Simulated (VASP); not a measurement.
# BP (Imm2) in VASP: notebook

BP is run at these levels: PBE; tasks: single point.

All numbers are computed with VASP 6.6.1; they aren't measurements. Logs are shortened: lines on timing, memory, paths and dates and some standing lists are left out, and cuts for length are marked.

## Step 1: The cell of the first run

It takes space group Imm2 (No. 44, orthorhombic). The conventional cell has a = 3.177 Å, b = 3.241 Å, c = 4.538 Å, α = 90.00°, β = 90.00°, γ = 90.00°. Within 2.6 Å of B (site symmetry mm2) lie 4 P at 1.95 to 1.98 Å. P (site symmetry mm2) has 4 B at 1.95 to 1.98 Å within 2.6 Å.

## Step 2: Single point, PBE (strain -0.0200 x Voigt [0, 0, 0, 0, 1, 0])

INCAR reads:

```
ALGO = Normal ; EDIFF = 1E-7
ENCUT = 520 ; GGA = PE
ISIF = 2 ; ISMEAR = 0
LASPH = T ; LCHARG = F
LREAL = F ; LWAVE = F
NBANDS = 11 ; NELM = 100
PREC = Accurate ; SIGMA = 0.05
```

KPOINTS reads:

```
k-points
0
Gamma
  10 10 10
```

POSCAR reads:

```
BP
1.0
   -0.0226900000      2.2690000000      2.2690000000
    2.2463100000      0.0000000000      2.2463100000
    2.2690000000      2.2690000000     -0.0226900000
B P
1 1
Direct
    0.0000000000      0.0000000000      0.0000000000
    0.7500000000      0.7500000000      0.7500000000
```

Potentials or basis: VASP PAW PBE potentials, release 64 (B, P).

Started as:

```sh
$ cat potpaw_PBE.64/B/POTCAR potpaw_PBE.64/P/POTCAR > POTCAR
$ mpirun -np 1 vasp_std > vasp.out
```

OUTCAR:

```text
EDIFF = 1E-7
   ENCUT = 520
   GGA = PE
   ISIF = 2
   ISMEAR = 0
   LASPH = T
   LREAL = F
   NELM = 100
   PREC = Accurate

 ion  position               nearest neighbor table
   1  0.000  0.000  0.000-   2 1.95   2 1.95   2 1.98   2 1.98
   2  0.750  0.750  0.750-   1 1.95   1 1.95   1 1.98   1 1.98

  LATTYP: Found a body centered orthorhombic cell.
 ALAT       =     3.1767620673
 B/A-ratio  =     1.0202020202
 C/A-ratio  =     1.4284985479

  Lattice vectors:

 A1 = (   2.2690000000,  -2.2690000000,  -0.0226900000)
 A2 = (  -2.2690000000,  -2.2690000000,   0.0226900000)
 A3 = (   0.0226900000,   2.2690000000,  -2.2690000000)

Analysis of symmetry for initial positions (statically):
=====================================================================
 Subroutine PRICEL returns:
 Original cell was already a primitive cell.

 Routine SETGRP: Setting up the symmetry group for a
 body centered orthorhombic supercell.

 Subroutine GETGRP returns: Found  4 space group operations
 (whereof  4 operations were pure point group operations)
 out of a pool of  8 trial point group operations.

The static configuration has the point symmetry C_2v.

Analysis of symmetry for dynamics (positions and initial velocities):
=====================================================================
 Subroutine PRICEL returns:
 Original cell was already a primitive cell.

 Routine SETGRP: Setting up the symmetry group for a
 body centered orthorhombic supercell.

 Subroutine GETGRP returns: Found  4 space group operations
 (whereof  4 operations were pure point group operations)
 out of a pool of  8 trial point group operations.

The dynamic configuration has the point symmetry C_2v.

 Subroutine INISYM returns: Found  4 space group operations
 (whereof  4 operations are pure point group operations),
 and found     1 'primitive' translations

----------------------------------------------------------------------------------------

                                     Primitive cell

  volume of cell :      23.3609

  direct lattice vectors                    reciprocal lattice vectors
    -0.022690000  2.269000000  2.269000000    -0.218179597  0.220361393  0.218179597
     2.246310000  0.000000000  2.246310000     0.222587265 -0.220361393  0.222587265
     2.269000000  2.269000000 -0.022690000     0.218179597  0.220361393 -0.218179597

  length of vectors
     3.208930793  3.176762067  3.208930793     0.379161992  0.384251643  0.379161992

  position of ions in fractional coordinates (direct lattice)
     0.000000000  0.000000000  0.000000000
     0.750000000  0.750000000  0.750000000

  ion indices of the primitive-cell ions
   primitive index   ion index
                 1           1
                 2           2

----------------------------------------------------------------------------------------

 KPOINTS: k-points

Automatic generation of k-mesh.
 Grid dimensions read from file:
 generate k-points for:   10   10   10

 Generating k-lattice:

  Cartesian coordinates                     Fractional coordinates (reciprocal lattice)
    -0.021817960  0.022036139  0.021817960     0.100000000  0.000000000 -0.000000000
     0.022258727 -0.022036139  0.022258727    -0.000000000  0.100000000 -0.000000000
     0.021817960  0.022036139 -0.021817960    -0.000000000  0.000000000  0.100000000

  Length of vectors
     0.037916199  0.038425164  0.037916199

  Shift w.r.t. Gamma in fractional coordinates (k-lattice)
     0.000000000  0.000000000  0.000000000

 Subroutine IBZKPT returns following result:
 ===========================================

 Found    171 irreducible k-points:

 Following reciprocal coordinates:
            Coordinates               Weight
  0.000000  0.000000  0.000000      1.000000
  0.100000  0.000000 -0.000000      4.000000
  0.200000  0.000000 -0.000000      4.000000
  0.300000  0.000000 -0.000000      4.000000
  0.400000  0.000000 -0.000000      4.000000
  0.500000  0.000000  0.000000      2.000000
[... 16 lines left out ...]
 -0.400000  0.200000 -0.000000      8.000000
 -0.300000  0.200000 -0.000000      8.000000
 [... further k-points ...]
   k-points           NKPTS =    171   k-points in BZ     NKDIM =    171   number of bands    NBANDS=     11
   number of dos      NEDOS =    301   number of ions     NIONS =      2
   total plane-waves  NPLWV =  13824
   dimension x,y,z NGX =    24 NGY =   24 NGZ =   24
   dimension x,y,z NGXF=    48 NGYF=   48 NGZF=   48
   ions per type =               1   1
   NGX,Y,Z   is equivalent  to a cutoff of  12.43, 12.56, 12.43 a.u.
   NGXF,Y,Z  is equivalent  to a cutoff of  24.87, 25.12, 24.87 a.u.
 SYSTEM =  unknown system
   PREC   = accura    normal or accurate (medium, high low for compatibility)
   ISTART =      0    job   : 0-new  1-cont  2-samecut
   ICHARG =      2    charge: 1-file 2-atom 10-const
   ISPIN  =      1    spin polarized calculation?
   LNONCOLLINEAR =      F non collinear calculations
[... 63 lines left out ...]
      3       7.4289      2.00000
      4       7.4617      2.00000
      5      10.6320      0.00000
      6      10.8150      0.00000
      7      11.0411      0.00000
      8      14.8314      0.00000
      9      18.9541      0.00000
     10      19.5634      0.00000
     11      19.5694      0.00000

 k-point     2 :       0.1000    0.0000   -0.0000
  band No.  band energies     occupation
      1      -7.8512      2.00000
      2       6.0691      2.00000
      3       7.1417      2.00000
      4       7.1814      2.00000
      5      11.0900      0.00000
      6      11.3034      0.00000
      7      11.4268      0.00000
      8      15.3195      0.00000
      9      18.8741      0.00000
     10      18.9473      0.00000
     11      19.5085      0.00000

 k-point     3 :       0.2000    0.0000   -0.0000
  band No.  band energies     occupation
      1      -7.3268      2.00000
      2       3.7161      2.00000
      3       6.6083      2.00000
      4       6.6375      2.00000
      5      11.5168      0.00000
      6      11.8838      0.00000
      7      12.1138      0.00000
      8      16.4803      0.00000
      9      18.2628      0.00000
     10      18.4136      0.00000
     11      20.3972      0.00000

 k-point     4 :       0.3000    0.0000   -0.0000
  band No.  band energies     occupation
      1      -6.4864      2.00000
      2       1.3738      2.00000
      3       6.1418      2.00000
      4       6.1530      2.00000
      5      11.4804      0.00000
      6      12.2112      0.00000
      7      12.4341      0.00000
      8      17.4174      0.00000
      9      18.7829      0.00000
     10      19.0154      0.00000
     11      20.6909      0.00000

 k-point     5 :       0.4000    0.0000   -0.0000
  band No.  band energies     occupation
      1      -5.4469      2.00000
      2      -0.6149      2.00000
      3       5.8425      2.00000
      4       5.8466      2.00000
      5      11.3814      0.00000
      6      12.1623      0.00000
      7      12.3768      0.00000
      8      17.6498      0.00000
      9      20.3678      0.00000
     10      20.6880      0.00000
     11      21.5875      0.00000
[... 211 lines left out ...]
 k-point    21 :       0.4000    0.2000   -0.0000
  band No.  band energies     occupation
      1      -5.5387      2.00000
      2       1.0306      2.00000
      3       4.0076      2.00000
      4       4.5719      2.00000
      5      10.2467      0.00000
      6      13.5594      0.00000
      7      14.8630      0.00000
      8      14.9800      0.00000
      9      20.6808      0.00000
     10      22.0712      0.00000
     11      23.1464      0.00000

 k-point    22 :       0.5000    0.2000    0.0000
  band No.  band energies     occupation
      1      -4.5365      2.00000
      2      -0.6217      2.00000
      3       3.3578      2.00000
      4       4.6376      2.00000
      5      10.4470      0.00000
      6      14.4935      0.00000
      7      14.6746      0.00000
      8      15.6146      0.00000
      9      20.1613      0.00000
     10      21.9884      0.00000
     11      24.1523      0.00000

 k-point    23 :      -0.4000    0.2000   -0.0000
  band No.  band energies     occupation
      1      -4.2986      2.00000
      2      -0.9494      2.00000
      3       2.9408      2.00000
      4       4.9755      2.00000
      5      10.7944      0.00000
      6      14.0863      0.00000
      7      14.5855      0.00000
      8      17.6496      0.00000
      9      18.8263      0.00000
     10      19.7503      0.00000
     11      24.2964      0.00000

 k-point    24 :      -0.3000    0.2000   -0.0000
  band No.  band energies     occupation
      1      -5.1868      2.00000
      2       0.4128      2.00000
      3       2.8343      2.00000
      4       5.5343      2.00000
      5      11.3475      0.00000
      6      13.5651      0.00000
      7      14.4690      0.00000
      8      16.6854      0.00000
      9      17.7803      0.00000
     10      20.1520      0.00000
     11      24.5042      0.00000

 [... further k-points ...]

------------------------ aborting loop because EDIFF is reached ----------------------------------------

  FORCE on cell =-STRESS in cart. coord.  units (eV):
  Direction    XX          YY          ZZ          XY          YZ          ZX
  --------------------------------------------------------------------------------------
  -------------------------------------------------------------------------------------
  Total        0.1470519      0.1365345      0.1470519      0.0000000      0.0000000      0.6027444
  in kB       10.0853574      9.3640363     10.0853574      0.0000000      0.0000000     41.3384076
  external PRESSURE =       9.8449170 kB  Pullay stress =       0.0000000 kB

 VOLUME and BASIS-vectors are now :
 -----------------------------------------------------------------------------
  energy-cutoff  :      520.00
  volume of cell :       23.36
      direct lattice vectors                 reciprocal lattice vectors
    -0.022690000  2.269000000  2.269000000    -0.218179597  0.220361393  0.218179597
     2.246310000  0.000000000  2.246310000     0.222587265 -0.220361393  0.222587265
     2.269000000  2.269000000 -0.022690000     0.218179597  0.220361393 -0.218179597

 POSITION                                       TOTAL-FORCE (eV/Angst)
 -----------------------------------------------------------------------------------
      0.00000      0.00000      0.00000         0.000000      0.146025      0.000000
      3.36946      3.40350      3.36946        -0.000000     -0.146025     -0.000000
 -----------------------------------------------------------------------------------
    total drift:                                0.000000     -0.000026     -0.000000

  FREE ENERGIE OF THE ION-ELECTRON SYSTEM (eV)
  ---------------------------------------------------
  free  energy   TOTEN  =       -12.9244467135 eV

  energy  without entropy=      -12.9244467135  energy(sigma->0) =      -12.92444671
```

Run time: 83 s. Hardware: 1 thread of AMD EPYC 7R13, shared host; peak memory 0.13 GiB.

What came out:

```
Free energy            : -12.9244 eV
Pressure               : 1.0 GPa
Largest force          : 0.146 eV/Å
Band gap on the k mesh : 1.19 eV, indirect (least direct gap 3.17 eV)
```

Forces on the atoms (eV/Å):
```
B    0.000  0.146  0.000
P    0.000 -0.146  0.000
```

Levels at points of the mesh, in eV from the valence-band top:
```csv
k point,band 1,band 2,band 3,band 4,band 5,band 6,band 7,band 8,band 9
"(0.00, 0.00, 0.00)",-15.49,-0.05,-0.03,0.00,3.17,3.35,3.58,7.37,11.49
"(0.50, 0.00, 0.00)",-12.25,-9.06,-1.72,-1.71,3.88,4.63,4.85,10.17,14.31
"(0.00, 0.50, 0.00)",-12.08,-9.07,-1.86,-1.84,3.61,4.53,4.76,10.03,14.50
"(0.50, 0.50, 0.00)",-10.63,-8.61,-4.14,-4.14,1.30,1.63,12.07,12.09,15.22
"(0.50, 0.00, 0.50)",-10.64,-8.61,-4.29,-3.99,1.22,1.72,12.03,12.17,15.20
```

Caveat: the cell differs from its parent crystal (strain -0.0200 x Voigt [0, 0, 0, 0, 1, 0]).

## Step 3: Single point, PBE (strain +0.0150 x Voigt [0, 0, 0, 0, 1, 0])

INCAR, as its differences from that of step 2:

```diff
@@ -5,3 +5,3 @@
 LREAL = F ; LWAVE = F
-NBANDS = 11 ; NELM = 100
+NBANDS = 11 ; NELM = 60
 PREC = Accurate ; SIGMA = 0.05
```

KPOINTS is that of step 2.

POSCAR reads:

```
BP
1.0
    0.0170175000      2.2690000000      2.2690000000
    2.2860175000      0.0000000000      2.2860175000
    2.2690000000      2.2690000000      0.0170175000
B P
1 1
Direct
    0.0000000000      0.0000000000      0.0000000000
    0.7500000000      0.7500000000      0.7500000000
```

Potentials or basis: VASP PAW PBE potentials, release 64 (B, P).

Started as:

```sh
$ cat potpaw_PBE.64/B/POTCAR potpaw_PBE.64/P/POTCAR > POTCAR
$ mpirun -np 1 vasp_std > vasp.out
```

Run time: 70 s. Hardware: 1 thread of AMD EPYC 7R13, shared host; peak memory 0.13 GiB.

The run converged. Its results:

| Property | Result |
| --- | --- |
| Free energy | -12.9271 eV |
| Pressure | 0.9 GPa |
| Largest force | 0.109 eV/Å |
| Band gap on the k mesh | 1.20 eV, indirect (least direct gap 3.23 eV) |

Forces on the atoms (eV/Å):
```
B    0.000 -0.109  0.000
P    0.000  0.109  0.000
```

Stress tensor (GPa, compression positive):
```
 0.96  0.00 -3.10
 0.00  0.92  0.00
-3.10  0.00  0.96
```

Levels at points of the mesh, in eV from the valence-band top:
```
           k point  band 1  band 2  band 3  band 4  band 5  band 6  band 7  band 8  band 9
(0.00, 0.00, 0.00)  -15.48   -0.04   -0.02    0.00    3.23    3.37    3.53    7.37   11.50
(0.50, 0.00, 0.00)  -12.09   -9.06   -1.83   -1.82    3.66    4.58    4.74   10.06   14.53
(0.00, 0.50, 0.00)  -12.22   -9.05   -1.73   -1.72    3.86    4.65    4.81   10.16   14.39
(0.50, 0.50, 0.00)  -10.63   -8.60   -4.13   -4.13    1.31    1.64   12.09   12.10   15.22
(0.50, 0.00, 0.50)  -10.63   -8.60   -4.24   -4.02    1.26    1.69   12.05   12.16   15.21
```

Caveat: the cell differs from its parent crystal (strain +0.0150 x Voigt [0, 0, 0, 0, 1, 0]). A k mesh can miss the band edges.

## Step 4: Single point, PBE (strain -0.0100 x Voigt [0, 0, 0, 0, 1, 0])

INCAR reads:

```
SYSTEM = BP
PREC = Accurate
ENCUT = 520
EDIFF = 1E-7
ISMEAR = 0
SIGMA = 0.05
LREAL = .FALSE.
LASPH = .TRUE.
NELM = 80
ALGO = Normal
ISIF = 2
LWAVE = .FALSE.
LCHARG = .FALSE.
GGA = PE
NBANDS = 11
```

KPOINTS reads:

```
Automatic mesh
0
G
  10 10 10
  0 0 0
```

POSCAR reads:

```
BP
1.0
   -0.0113450000      2.2690000000      2.2690000000
    2.2576550000      0.0000000000      2.2576550000
    2.2690000000      2.2690000000     -0.0113450000
B P
1 1
Direct
    0.0000000000      0.0000000000      0.0000000000
    0.7500000000      0.7500000000      0.7500000000
```

Started as:

```sh
$ cat potpaw_PBE.64/B/POTCAR potpaw_PBE.64/P/POTCAR > POTCAR
$ mpirun -np 1 vasp_std > vasp.out
```

It took 84 s on 1 thread of AMD EPYC 7R13, shared host; peak memory 0.13 GiB.

The run converged. Its results:

```yaml
Free_energy: -12.9290 eV
Pressure: 0.9 GPa
Largest_force: 0.073 eV/Å
Band_gap_on_the_k_mesh: 1.22 eV, indirect (least direct gap 3.29 eV)
```

Forces on the atoms (eV/Å):
```
B    0.000  0.073  0.000
P    0.000 -0.073  0.000
```

Stress tensor (GPa, compression positive):
```
0.93 0.00 2.07
0.00 0.91 0.00
2.07 0.00 0.93
```

Levels at points of the mesh, in eV from the valence-band top:
| k point | band 1 | band 2 | band 3 | band 4 | band 5 | band 6 | band 7 | band 8 | band 9 |
| --- | --- | --- | --- | --- | --- | --- | --- | --- | --- |
| (0.00, 0.00, 0.00) | -15.47 | -0.03 | -0.01 | 0.00 | 3.29 | 3.38 | 3.49 | 7.37 | 11.50 |
| (0.50, 0.00, 0.00) | -12.19 | -9.04 | -1.74 | -1.74 | 3.83 | 4.67 | 4.78 | 10.15 | 14.48 |
| (0.00, 0.50, 0.00) | -12.11 | -9.05 | -1.81 | -1.80 | 3.70 | 4.62 | 4.73 | 10.08 | 14.57 |
| (0.50, 0.50, 0.00) | -10.62 | -8.60 | -4.13 | -4.13 | 1.32 | 1.65 | 12.10 | 12.11 | 15.22 |
| (0.50, 0.00, 0.50) | -10.62 | -8.60 | -4.20 | -4.05 | 1.29 | 1.67 | 12.08 | 12.15 | 15.22 |

Caveat: the cell differs from its parent crystal (strain -0.0100 x Voigt [0, 0, 0, 0, 1, 0]). A k mesh can miss the band edges.

## Step 5: Single point, PBE (strain +0.0050 x Voigt [0, 0, 0, 0, 1, 0])

INCAR reads:

```
ALGO     = Normal         # electronic algorithm
EDIFF    = 1E-6           # SCF threshold, eV
ENCUT    = 520            # plane-wave cutoff, eV
GGA      = PE             # functional
ISIF     = 2              # what is computed and relaxed
ISMEAR   = 0              # smearing method
LASPH    = T              # aspherical terms in the spheres
LCHARG   = T              # write CHGCAR
LELF     = T              # ELF
LREAL    = F              # projectors in reciprocal space
LVHAR    = T            
LWAVE    = F              # write WAVECAR
NBANDS   = 11             # bands
NELM     = 100            # most SCF steps
PREC     = Accurate       # precision mode
SIGMA    = 0.05           # smearing width, eV
```

KPOINTS reads:

```
k-points
0
Gamma
  10 10 10
```

POSCAR reads:

```
BP
1.0
    0.0056725000      2.2690000000      2.2690000000
    2.2746725000      0.0000000000      2.2746725000
    2.2690000000      2.2690000000      0.0056725000
B P
1 1
Direct
    0.0000000000      0.0000000000      0.0000000000
    0.7500000000      0.7500000000      0.7500000000
```

Started as:

```sh
$ cat potpaw_PBE.64/B/POTCAR potpaw_PBE.64/P/POTCAR > POTCAR
$ mpirun -np 1 vasp_std > vasp.out
```

It took 77 s on 1 thread of AMD EPYC 7R13, shared host; peak memory 0.13 GiB.

The run converged. Its results:

- Free energy: -12.9301 eV
- Pressure: 0.9 GPa
- Largest force: 0.036 eV/Å
- Band gap on the k mesh: 1.23 eV, indirect (least direct gap 3.34 eV)

Forces on the atoms (eV/Å):
```
B    0.000 -0.036  0.000
P    0.000  0.036  0.000
```

Stress tensor (GPa, compression positive):
```
 0.90  0.00 -1.03
 0.00  0.89  0.00
-1.03  0.00  0.90
```

Levels at points of the mesh, in eV from the valence-band top:
| k point | band 1 | band 2 | band 3 | band 4 | band 5 | band 6 | band 7 | band 8 | band 9 |
| --- | --- | --- | --- | --- | --- | --- | --- | --- | --- |
| (0.00, 0.00, 0.00) | -15.47 | -0.01 | -0.01 | 0.00 | 3.34 | 3.39 | 3.45 | 7.37 | 11.51 |
| (0.50, 0.00, 0.00) | -12.12 | -9.04 | -1.78 | -1.78 | 3.74 | 4.67 | 4.72 | 10.10 | 14.60 |
| (0.00, 0.50, 0.00) | -12.17 | -9.04 | -1.75 | -1.75 | 3.81 | 4.69 | 4.75 | 10.14 | 14.56 |
| (0.50, 0.50, 0.00) | -10.61 | -8.59 | -4.12 | -4.12 | 1.33 | 1.65 | 12.12 | 12.12 | 15.23 |
| (0.50, 0.00, 0.50) | -10.61 | -8.59 | -4.16 | -4.08 | 1.32 | 1.66 | 12.10 | 12.14 | 15.22 |

Caveat: the cell differs from its parent crystal (strain +0.0050 x Voigt [0, 0, 0, 0, 1, 0]).

## Step 6: Summary

```csv
cell,gap on the mesh (eV),pressure (GPa),largest force (eV/Å)
"a = 3.209, b = 3.177 Å, angles 60.3, 60.7, 60.3°, 2 atoms",1.19,1.0,0.15
"a = 3.209, b = 3.233 Å, angles 59.8, 59.5, 59.8°, 2 atoms",1.20,0.9,0.11
"a = 3.209, b = 3.193 Å, angles 60.2, 60.3, 60.2°, 2 atoms",1.22,0.9,0.07
"a = 3.209, b = 3.217 Å, angles 59.9, 59.8, 59.9°, 2 atoms",1.23,0.9,0.04
```

Alike in all rows: task single point; level PBE; potentials or basis VASP PAW PBE potentials, release 64 (B, P); no spin polarisation; k mesh 10 × 10 × 10; cutoff (eV) 520; smearing gaussian 0.05 eV.

Total energies depend on the potentials used, so only differences within one code and one set of settings carry meaning.
